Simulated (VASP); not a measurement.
# Mg (P6_3/mmc) in VASP: relaxation of volume and atoms at fixed shape with LDA

Aim: the relaxation of volume and atoms at fixed shape of Mg with LDA.

Program: VASP 6.6.1. These are calculated values, not measurements. Logs are shortened: lines on timing, memory, paths and dates and some standing lists are left out, and cuts for length are marked.

## 1. The cell of the first run

Symmetry: P6_3/mmc, No. 194, hexagonal system. The conventional cell has a = 3.209 Å, b = 3.209 Å, c = 5.210 Å, α = 90.00°, β = 90.00°, γ = 120.00°. Within 4.2 Å of Mg (site symmetry -6m2) lie 12 Mg at 3.20 to 3.21 Å.

## 2. Relaxation of volume and atoms at fixed shape, LDA

Contents of INCAR:

```
SYSTEM = Mg
PREC     = Accurate       ! precision mode
ENCUT    = 600            ! plane-wave cutoff, eV
EDIFF    = 1E-7           ! SCF threshold, eV
ISMEAR   = -1             ! smearing method
SIGMA    = 0.1            ! smearing width, eV
LREAL    = .False.        ! projectors in reciprocal space
LASPH    = .True.         ! aspherical terms in the spheres
NELM     = 120            ! most SCF steps
ALGO     = Normal         ! electronic algorithm
ISIF     = 8              ! what is computed and relaxed
LWAVE    = .False.        ! write WAVECAR
LCHARG   = .False.        ! write CHGCAR
IBRION   = 2              ! ionic algorithm
NSW      = 80             ! ionic steps
EDIFFG   = -0.02          ! ionic threshold
GGA_COMPAT= .False.      
NELMIN   = 4
```

Contents of KPOINTS:

```
Automatic mesh
0
Gamma
  9 9 5
  0 0 0
```

Contents of POSCAR:

```
Mg
1.0
    3.2093000000      0.0000000000      0.0000000000
   -1.6046500000      2.7793353284      0.0000000000
    0.0000000000      0.0000000000      5.2103000000
Mg
2
Direct
    0.3333333333      0.6666666667      0.2500000000
    0.6666666667      0.3333333333      0.7500000000
```

Potentials or basis: VASP PAW LDA potentials, release 64 (Mg).

Launch:

```console
$ cat potpaw_LDA.64/Mg/POTCAR > POTCAR
$ mpirun -np 1 vasp_std > vasp.out
```

OUTCAR:

```text
SYSTEM = Mg
   PREC = Accurate
   ENCUT = 600
   EDIFF = 1E-7
   ISMEAR = -1
   LREAL = .False.
   LASPH = .True.
   NELM = 120
   ISIF = 8
   IBRION = 2
   NSW = 80
   EDIFFG = -0.02
   NELMIN = 4

 ion  position               nearest neighbor table
   1  0.333  0.667  0.250-   2 3.20   2 3.20   2 3.20   2 3.20   2 3.20   2 3.20
   2  0.667  0.333  0.750-   1 3.20   1 3.20   1 3.20   1 3.20   1 3.20   1 3.20

  LATTYP: Found a hexagonal cell.
 ALAT       =     3.2093000000
 C/A-ratio  =     1.6235004518

  Lattice vectors:

 A1 = (   3.2093000000,   0.0000000000,   0.0000000000)
 A2 = (  -1.6046500000,   2.7793353284,   0.0000000000)
 A3 = (   0.0000000000,   0.0000000000,   5.2103000000)

Analysis of symmetry for initial positions (statically):
=====================================================================
 Subroutine PRICEL returns:
 Original cell was already a primitive cell.

 Routine SETGRP: Setting up the symmetry group for a
 hexagonal supercell.

 Subroutine GETGRP returns: Found 24 space group operations
 (whereof 12 operations were pure point group operations)
 out of a pool of 24 trial point group operations.

The static configuration has the point symmetry D_3d.
 The point group associated with its full space group is D_6h.

Analysis of symmetry for dynamics (positions and initial velocities):
=====================================================================
 Subroutine PRICEL returns:
 Original cell was already a primitive cell.

 Routine SETGRP: Setting up the symmetry group for a
 hexagonal supercell.

 Subroutine GETGRP returns: Found 24 space group operations
 (whereof 12 operations were pure point group operations)
 out of a pool of 24 trial point group operations.

The dynamic configuration has the point symmetry D_3d.
 The point group associated with its full space group is D_6h.

 Subroutine INISYM returns: Found 24 space group operations
 (whereof 12 operations are pure point group operations),
 and found     1 'primitive' translations

----------------------------------------------------------------------------------------

                                     Primitive cell

  volume of cell :      46.4744

  direct lattice vectors                    reciprocal lattice vectors
     3.209300000  0.000000000  0.000000000     0.311594429  0.179899127  0.000000000
    -1.604650000  2.779335328  0.000000000     0.000000000  0.359798255  0.000000000
     0.000000000  0.000000000  5.210300000     0.000000000  0.000000000  0.191927528

  length of vectors
     3.209300000  3.209300000  5.210300000     0.359798255  0.359798255  0.191927528

  position of ions in fractional coordinates (direct lattice)
     0.333333333  0.666666667  0.250000000
     0.666666667  0.333333333  0.750000000

  ion indices of the primitive-cell ions
   primitive index   ion index
                 1           1
                 2           2

----------------------------------------------------------------------------------------

 KPOINTS: Automatic mesh

Automatic generation of k-mesh.
 Grid dimensions read from file:
 generate k-points for:    9    9    5

 Generating k-lattice:

  Cartesian coordinates                     Fractional coordinates (reciprocal lattice)
     0.034621603  0.019988792  0.000000000     0.111111111 -0.000000000  0.000000000
     0.000000000  0.039977584  0.000000000     0.000000000  0.111111111  0.000000000
     0.000000000  0.000000000  0.038385506     0.000000000  0.000000000  0.200000000

  Length of vectors
     0.039977584  0.039977584  0.038385506

  Shift w.r.t. Gamma in fractional coordinates (k-lattice)
     0.000000000  0.000000000  0.000000000

 Subroutine IBZKPT returns following result:
 ===========================================

 Found     36 irreducible k-points:

 Following reciprocal coordinates:
            Coordinates               Weight
  0.000000  0.000000  0.000000      1.000000
  0.111111  0.000000  0.000000      6.000000
  0.222222  0.000000  0.000000      6.000000
  0.333333  0.000000  0.000000      6.000000
  0.444444  0.000000  0.000000      6.000000
  0.111111  0.111111  0.000000      6.000000
[... 16 lines left out ...]
  0.333333  0.222222  0.200000     24.000000
  0.333333  0.333333  0.200000      4.000000
 [... further k-points ...]
   k-points           NKPTS =     36   k-points in BZ     NKDIM =     36   number of bands    NBANDS=      6
   number of dos      NEDOS =    301   number of ions     NIONS =      2
   total plane-waves  NPLWV =  32928
   dimension x,y,z NGX =    28 NGY =   28 NGZ =   42
   dimension x,y,z NGXF=    56 NGYF=   56 NGZF=   84
   ions per type =               2
   NGX,Y,Z   is equivalent  to a cutoff of  14.50, 14.50, 13.40 a.u.
   NGXF,Y,Z  is equivalent  to a cutoff of  29.01, 29.01, 26.80 a.u.
 SYSTEM =  Mg
   PREC   = accura    normal or accurate (medium, high low for compatibility)
   ISTART =      0    job   : 0-new  1-cont  2-samecut
   ICHARG =      2    charge: 1-file 2-atom 10-const
   ISPIN  =      1    spin polarized calculation?
   LNONCOLLINEAR =      F non collinear calculations
   LSORBIT =      F    spin-orbit coupling
   LASPH  =      T    aspherical Exc in radial PAW
   ENCUT  =  600.0 eV  44.10 Ry    6.64 a.u.   6.41  6.41 10.41*2*pi/ulx,y,z
   NELM   =    120;   NELMIN=  4; NELMDL= -5     # of ELM steps
   EDIFF  = 0.1E-06   stopping-criterion for ELM
   LREAL  =      F    real-space projection
   EDIFFG = -.2E-01   stopping-criterion for IOM
   NSW    =     80    number of steps for IOM
   IBRION =      2    ionic relax: 0-MD 1-quasi-New 2-CG
   NFREE  =      1    steps in history (QN), initial steepest desc. (CG)
   ISIF   =      8    stress and relaxation
   ISYM   =      2    0-nonsym 1-usesym 2-fastsym
   POTIM  = 0.5000    time-step for ionic-motion
   TEBEG  =    0.0;   TEEND  =   0.0 temperature during run
   PSTRESS=    0.0 pullay stress
   NELECT =       4.0000    total number of electrons
   NUPDOWN=      -1.0000    fix difference up-down
   EMIN   =  10.00;   EMAX   =-10.00  energy-range for DOS
   EFERMI =   0.00;   METHOD = LEGACY
   ISMEAR =    -1;   SIGMA  =   0.10  broadening in eV -4-tet -1-fermi 0-gaus
   EFERMI_NEDOS =   21; number of points for ismear=-14 and -15
   IALGO  =     38    algorithm
   IMIX   =      4    mixing-type and parameters
     AMIX     =   0.40;   BMIX     =  1.00
     AMIX_MAG =   1.60;   BMIX_MAG =  1.00
  volume/ion in A,a.u.               =      23.24       156.81
  Fermi-wavevector in a.u.,A,eV,Ry     =   0.722809  1.365911  7.108401  0.522453
  Thomas-Fermi vector in A             =   1.812866
   LORBIT       =      0    0 simple, 1 ext, 2 COOP (PROOUT), +10 PAW based schemes
   GGA     = CA    functional components
   LHFCALC =     F    Hartree Fock is set to
   AEXX    =    0.0000 exact exchange contribution
   IVDW    =     0    specifies the selected vdW correction
   LEPSILON=     F    determine dielectric tensor
   LRPA    =     F    only Hartree local field effects (RPA)
 conjugate gradient relaxation of ions
 non-spin polarized calculation
  energy-cutoff  :      600.00
  volume of cell :       46.47
 maximum number of plane-waves:      1568
 NGX is ok and might be reduce to    28

--------------------------------------- Ionic step        1  -------------------------------------------

 number of electron       4.0000000 magnetization

 Free energy of the ion-electron system (eV)
  ---------------------------------------------------
  ext. energy  EPLUGINS =         0.00000000
  ---------------------------------------------------
  free energy    TOTEN  =        -3.59529950 eV

  energy without entropy =       -3.56563606  energy(sigma->0) =       -3.58046778

------------------------ aborting loop because EDIFF is reached ----------------------------------------

  FORCE on cell =-STRESS in cart. coord.  units (eV):
  Direction    XX          YY          ZZ          XY          YZ          ZX
  --------------------------------------------------------------------------------------
  -------------------------------------------------------------------------------------
  Total       -0.7962072     -0.7962072     -0.8198636     -0.0000000      0.0000000     -0.0000000
  in kB      -27.4487563    -27.4487563    -28.2642970     -0.0000000      0.0000000     -0.0000000
  external PRESSURE =     -27.7206032 kB  Pullay stress =       0.0000000 kB
[... 57 lines left out ...]
  energy  without entropy=       -3.5981345969  energy(sigma->0) =       -3.61205214

--------------------------------------- Ionic step        3  -------------------------------------------

 number of electron       4.0000000 magnetization

 Free energy of the ion-electron system (eV)
  ---------------------------------------------------
  ext. energy  EPLUGINS =         0.00000000
  ---------------------------------------------------
  free energy    TOTEN  =        -3.62839807 eV

  energy without entropy =       -3.60118129  energy(sigma->0) =       -3.61478968

 E-fermi :   2.7712     XC(G=0):  -8.8979

 val. band max:        2.7672703408   @ k =   0.4444   0.0000   0.4000
 cond. band min:       2.8778042915   @ k =   0.4444   0.1111   0.4000
 fundamental gap:      0.1105339507
 Fermi energy:         2.7712354297

 k-point     1 :       0.0000    0.0000    0.0000
  band No.  band energies     occupation
      1      -4.3862      2.00000
      2       1.0639      2.00000
      3       1.5529      1.99999
      4      14.1104      0.00000
      5      14.1104      0.00000
      6      14.2922      0.00000

 k-point     2 :       0.1111    0.0000    0.0000
  band No.  band energies     occupation
      1      -4.1326      2.00000
      2       1.2935      2.00000
      3       1.7982      1.99988
      4      10.9185      0.00000
      5      12.5345      0.00000
      6      13.3354      0.00000
[... 190 lines left out ...]
 k-point    24 :       0.3333    0.3333    0.2000
  band No.  band energies     occupation
      1       2.3716      1.96388
      2       2.4113      1.94678
      3       2.4113      1.94678
      4       5.5916      0.00000
      5       5.9675      0.00000
      6       5.9675      0.00000

 [... further k-points ...]

------------------------ aborting loop because EDIFF is reached ----------------------------------------

  FORCE on cell =-STRESS in cart. coord.  units (eV):
  Direction    XX          YY          ZZ          XY          YZ          ZX
  --------------------------------------------------------------------------------------
  -------------------------------------------------------------------------------------
  Total       -0.0173009     -0.0173009      0.0026440      0.0000000     -0.0000000      0.0000000
  in kB       -0.6454887     -0.6454887      0.0986446      0.0000000     -0.0000000      0.0000000
  external PRESSURE =      -0.3974443 kB  Pullay stress =       0.0000000 kB
[... 17 lines left out ...]
  FREE ENERGIE OF THE ION-ELECTRON SYSTEM (eV)
  ---------------------------------------------------
  free  energy   TOTEN  =        -3.6283980691 eV

  energy  without entropy=       -3.6011812905  energy(sigma->0) =       -3.61478968

 reached required accuracy - stopping structural energy minimisation
```

It took 14 s on 1 thread of Intel Xeon 8481C, shared host; peak memory 0.16 GiB.

Results:

| Item | Value |
| --- | --- |
| Free energy | -3.6284 eV |
| Relaxed volume | 21.47 Å³/atom |
| Relaxed cell | a = 3.126 Å, b = 3.126 Å, c = 5.075 Å, α = 90.00°, β = 90.00°, γ = 120.00° |
| Space group after relaxing (to 0.1 Å) | P6_3/mmc (No. 194) |
| Energy gained by relaxing | 16.5 meV/atom |
| Ionic steps | 3 |
| Pressure after relaxing | 0.0 GPa |
| Band gap on the k mesh | zero (bands 2 and 3 overlap by 2.27 eV) |

The path:
| step | energy change (eV) | largest force (eV/Å) | pressure (GPa) | volume (Å³) |
| --- | --- | --- | --- | --- |
| 1 | 0.0000 | 0.0000 | -2.77 | 46.47 |
| 2 | -0.0307 | 0.0000 | -0.83 | 43.82 |
| 3 | -0.0331 | 0.0000 | -0.04 | 42.94 |

Final structure:
```
Mg
1.0
     3.12586    0.00000    0.00000
    -1.56293    2.70707    0.00000
     0.00000    0.00000    5.07484
Mg
2
Direct
  0.33333 0.66667 0.25000
  0.66667 0.33333 0.75000
```

Levels at points of the mesh, in eV from the Fermi level:
| k point | band 1 | band 2 | band 3 | band 4 | band 5 |
| --- | --- | --- | --- | --- | --- |
| (0.00, 0.00, 0.00) | -7.16 | -1.71 | -1.22 | 11.34 | 11.34 |

LDA usually gives volumes a few per cent too small. Zero-point motion and thermal expansion aren't in these numbers.

The gap in the log of VASP goes by the Fermi energy; the results here count the filled bands.